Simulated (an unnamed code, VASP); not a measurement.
## Two plane-wave programs on SnTe3

```
Sn Te
1.0
     4.49101    0.00000    0.00000
     0.00000    4.49101    0.00000
     0.00000    0.00000    6.52441
Sn Te
1 3
Direct
  0.00000 0.00000 0.00000
  0.50000 0.50000 0.00000
  0.50000 0.50000 0.50000
  0.00000 0.00000 0.50000
```

Alike in both runs: functional PBE; k mesh 8 × 8 × 6; occupations gaussian, width 0.1 eV; no spin polarisation.

The unnamed code relaxed the structure, and its values are those at the end. VASP's run is a single point on that final structure, the one shown.

|  | VASP | unnamed code |
| --- | --- | --- |
| version | VASP 6.6.1 | unnamed code |
| potentials or method | VASP PAW PBE potentials, release 64 (Sn_d, Te) | scalar-relativistic, plane waves, PAW |
| plane-wave cutoff (eV) | 520 | 420 |
| valence electrons in the cell | 32 | 62 |

|  | VASP | unnamed code | unnamed code less VASP |
| --- | --- | --- | --- |
| gap on the k mesh at the Fermi level (eV) | none | none | - |
| pressure (GPa) | 0.0 | 0.0 | +0.03 |

A gap of «none» marks a metal or a gap that the smearing closes. VASP's potentials hold 32 valence electrons a cell and the unnamed code's 62, so a difference there can come from the potentials and not from the codes.

Spin-orbit coupling is off throughout.

How long it took:

|  | unnamed code | VASP |
| --- | --- | --- |
| wall time | 41 s | not given |
| run on | 1 thread | 1 core |
| processor | Intel Xeon 6975P-C (Granite Rapids) | Intel Xeon 8259CL |
| launch command | `dft run input.yaml --threads 1 --pin off --max-ram 2560MiB --backend cpu --events-out ev --progress --plain --runs-dir out` | `mpirun -np 1 vasp_std > vasp.out` |

Each time is that of a single run on a host shared with other jobs, which can slow it. The unnamed code's time covers its whole relaxation, of 4 steps. The unnamed code was a development build.
